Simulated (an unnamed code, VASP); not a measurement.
Si3N4: VASP beside the unnamed code

```xyz
14
Lattice="7.6949 0.0000 0.0000 -3.8475 6.6640 0.0000 0.0000 0.0000 2.9405" Properties=species:S:1:pos:R:3 pbc="T T T"
Si    5.2367    1.1566    0.9575
Si    1.6167    5.1134    2.4278
Si    4.0749    3.9568    0.9575
Si   -1.3892    5.5074    2.4278
Si    2.2308    1.5506    0.9575
Si   -0.2275    2.7072    2.4278
N    -1.0428    2.1974    0.9576
N     5.2705    0.1957    2.4278
N     2.4658    4.6622    0.9576
N     4.8902    4.4666    2.4278
N    -1.4230    6.4684    0.9576
N     1.3817    2.0018    2.4278
N     0.0000    4.4427   -0.5130
N     3.8475    2.2213    0.9572
```

Alike in both runs: task relaxation of the atoms; functional PBE; k mesh 4 × 4 × 9; occupations fermi-dirac, width 0.02 eV; no spin polarisation.

|  | VASP | unnamed code |
| --- | --- | --- |
| version | VASP 6.6.1 | unnamed code |
| potentials or method | VASP PAW PBE potentials, release 64 (Si, N) | plane-wave PAW, scalar-relativistic |
| plane-wave cutoff (eV) | 520 | 420 |
| valence electrons in the cell | 64 | 64 |

The unnamed code gave:

```
gap on the k mesh at the Fermi level, each at its own relaxed structure (eV) : 4.22
```

Task: Which values does VASP return?

Result: gap on the k mesh at the Fermi level, each at its own relaxed structure (eV): 4.20.

The unnamed code's warnings: stress scf threshold loose.

Run times:

|  | VASP | unnamed code |
| --- | --- | --- |
| wall time | not given | 13 s |
| run on | 1 core | 1 thread |
| processor | Intel Xeon Platinum 8559C (Emerald Rapids) | AMD EPYC 9R45 (Zen 5) |
| launch command | `mpirun -np 1 vasp_std > vasp.out` | `dft run input.yaml --threads 1 --pin off --max-ram 3072MiB --backend cpu --events-out ev --progress --plain --runs-dir out` |

Each run was timed once on a shared host, so it is rough. The unnamed code's time covers its whole relaxation, of 3 steps. The unnamed code was a development build. These times show the scale of the cost.
